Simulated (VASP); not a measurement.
Runs of VASP 6.6.1 on NaAu7. The structure is that of space group Fm-3m (No. 225), or close to it. The cells are those of the table. The cell was generated, and may not be a known phase.

```csv
task,cell,k mesh,cutoff (eV),smearing,gap on the mesh (eV),pressure (GPa)
single point,"a = 5.886 Å, angles 60.0°, 8 atoms",4 × 4 × 4,520,gaussian 0.1 eV,none,1.3
relaxation of cell and atoms,"relaxed from a = 5.897 Å, angles 60.0°, 8 atoms",8 × 8 × 8,600,fermi-dirac 0.15 eV,none,0.0
single point,"a = 5.897 Å, angles 60.0°, 8 atoms",8 × 8 × 8,520,fermi-dirac 0.15 eV,none,(a)
single point,"a = 5.897 Å, angles 60.0°, 8 atoms",4 × 4 × 4,520,gaussian 0.2 eV,none,0.5
```

Alike in all rows: level PBE; potentials or basis VASP PAW PBE potentials, release 64 (Na_pv, Au); no spin polarisation.

**Question.** Fill in the values left out.

**Answer.** (a) -0.1.

Caveats: spin-orbit coupling is left out, which moves the levels of the heavy elements.

A k mesh can miss the band edges, and the runs leave out spin-orbit coupling on Au.

A gap of «none» marks levels without a gap at the run's occupations.

Wall times with 8 atoms in the input: PBE single point (3 runs), 40 s to 2.7 min each; PBE cell relaxation, 4.8 min. They ran on one MPI rank of AMD EPYC 9R45 (Zen 5). Launch command: `mpirun -np 1 vasp_std > vasp.out`. Each time covers all that its run computed. The hosts were shared with other jobs.
